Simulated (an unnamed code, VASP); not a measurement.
## La2Os: VASP beside the unnamed code

```xyz
3
Lattice="4.2561 0.0000 0.0000 -2.1280 3.6859 0.0000 0.0000 0.0000 6.5150" Properties=species:S:1:pos:R:3 pbc="T T T"
La    0.0000    2.4573    1.4599
La    2.1280    1.2286    5.0551
Os    0.0000    0.0000    0.0000
```

Change from the starting cell: relaxed end of: species swapped into the Te2Rh type (P-3m1, No. 164).

Alike in both runs: task single point; functional PBE; k mesh 6 × 6 × 4; occupations gaussian, width 0.1 eV; no spin polarisation.

```csv
,VASP,unnamed code
version,VASP 6.6.1,unnamed code
potentials or method,"VASP PAW PBE potentials, release 64 (La, Os)","scalar-relativistic, plane waves, PAW"
plane-wave cutoff (eV),520,420
valence electrons in the cell,30,38
```

The unnamed code gave:

```
gap on the k mesh at the Fermi level (eV)                     : none
pressure (GPa)                                                : 0.1
traceless stress, the component that is largest in VASP (GPa) : -0.08
rms of the force components (eV/Å)                            : 0.005
```

**Question.** Which values does VASP return?

**Answer.** gap on the k mesh at the Fermi level (eV): none; pressure (GPa): 0.2; traceless stress, the component that is largest in VASP (GPa): -0.10; rms of the force components (eV/Å): 0.005.

Atom by atom the forces differ by 0.010 eV/Å (rms over components). A gap of «none» marks a metal or a gap that the smearing closes. The functional is the same, so the differences come from potentials, cutoffs and numerics. VASP's potentials hold 30 valence electrons a cell and the unnamed code's 38, so a difference there can come from the potentials and not from the codes.

Spin-orbit coupling is off throughout.

Time and hardware:

- unnamed code: 2.2 s of wall time on 1 thread of an Intel Xeon 6975P-C (Granite Rapids), started by `dft run input.yaml --threads 1 --pin off --max-ram 3072MiB --backend cpu --events-out ev --progress --plain --runs-dir out`.

Each time is that of a single run on a host shared with other jobs, which can slow it. A run may also have computed things that aren't shown. The unnamed code was a development build.
